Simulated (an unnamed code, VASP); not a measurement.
## Two plane-wave programs on WCl4F2

```xyz
7
Lattice="-3.1500 4.1000 2.8500 3.1500 -4.1000 2.8500 3.1500 4.1000 -2.8500" Properties=species:S:1:pos:R:3 pbc="T T T"
W     0.0000    0.0000    0.0000
Cl    1.6002    0.0000    4.0983
Cl    1.5498    4.1000    1.2483
Cl    0.0000    2.2714    0.0000
Cl    0.0000    5.9286    0.0000
F     1.3104    0.0000    1.3110
F     1.8396    4.1000   -1.5390
```

Alike in both runs: task relaxation of cell and atoms; functional PBE; k mesh 3 × 3 × 3; occupations gaussian, width 0.15 eV; no spin polarisation.

|  | VASP | unnamed code |
| --- | --- | --- |
| version | VASP 6.6.1 | unnamed code |
| potentials or method | VASP PAW PBE potentials, release 64 (W_sv, Cl, F), cutoff 600 eV | scalar-relativistic, plane waves, PAW |
| valence electrons in the cell | 56 | 56 |

The unnamed code gave:

| Property | Result |
| --- | --- |
| gap on the k mesh at the Fermi level, each at its own relaxed structure (eV) | 2.01 |
| relaxed volume (Å³/atom) | 32.28 |
| relaxed length of the cell vector where the two differ most in proportion (Å) | 6.869 |

Question: Estimate VASP's values.

Answer: gap on the k mesh at the Fermi level, each at its own relaxed structure (eV): 2.00; relaxed volume (Å³/atom): 32.05; relaxed length of the cell vector where the two differ most in proportion (Å): 6.833.

The k mesh is coarse, so the values compare programs but aren't converged. Neither program's run includes spin-orbit coupling. Noted on VASP's run: the volume moved by over 15 %.

Cost of the runs:

- unnamed code: 18 s of wall time on 1 thread of an AMD EPYC 9R45 (Zen 5), started by `dft run input.yaml --threads 1 --pin off --max-ram 2560MiB --backend cpu --events-out ev --progress --plain --runs-dir out`.

Each time is that of a single run on a shared host, so it is rough. The unnamed code's time covers its whole relaxation, of 10 steps. The unnamed code was a development build.
